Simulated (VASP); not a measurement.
Write the native input for VASP 6.6.1 that does the following.

* Task: single point
* Functional: PBEsol
* Potentials or basis: VASP PAW PBE potentials, release 64 (Na_pv, Cl)
* Cutoff: 500 eV
* k mesh: 2 × 2 × 2
* Occupations: gaussian, width 0.01 eV
* Spin: no spin polarisation
* Dipole correction: no
* Further INCAR settings: ALGO = Normal; EDIFF = 1e-06; NBANDS = 14

The structure of NaCl lies in POSCAR:

```
NaCl
1.0
    0.0000000000      2.8026988303      2.8026988303
    2.8026988303      0.0000000000      2.8026988303
    2.8026988303      2.8026988303      0.0000000000
Na Cl
1 1
Direct
    0.0000000000      0.0000000000      0.0000000000
    0.5000000000      0.5000000000      0.5000000000
```

The input as run:

INCAR

```
SYSTEM = NaCl
PREC = Accurate
ENCUT = 500
EDIFF = 1E-6
ISMEAR = 0
SIGMA = 0.01
LREAL = .FALSE.
LASPH = .TRUE.
NELM = 120
ALGO = Normal
ISIF = 2
LWAVE = .FALSE.
LCHARG = .TRUE.
GGA = PS
LELF = .TRUE.
LVHAR = .TRUE.
NBANDS = 14
GGA_COMPAT = .FALSE.
```

KPOINTS

```
regular mesh
0
G
  2 2 2
  0 0 0
```

Potentials or basis: VASP PAW PBE potentials, release 64 (Na_pv, Cl).

Launch:

```console
$ cat potpaw_PBE.64/Na_pv/POTCAR potpaw_PBE.64/Cl/POTCAR > POTCAR
$ mpirun -np 1 vasp_std > vasp.out
```

Results of the run:

| Quantity | Value |
| --- | --- |
| Pressure | 2.2 GPa |
| Band gap on the k mesh | 4.92 eV, direct |

Caveat: the k points lie up to 0.97 Å⁻¹ apart; the PAW data sets were made with another functional, which shifts forces and pressure a little.

Wall time 5.1 s on 1 thread of Intel(R) Xeon(R) Platinum 8488C (Sapphire Rapids), with other jobs on the host, peak memory 0.15 GiB.
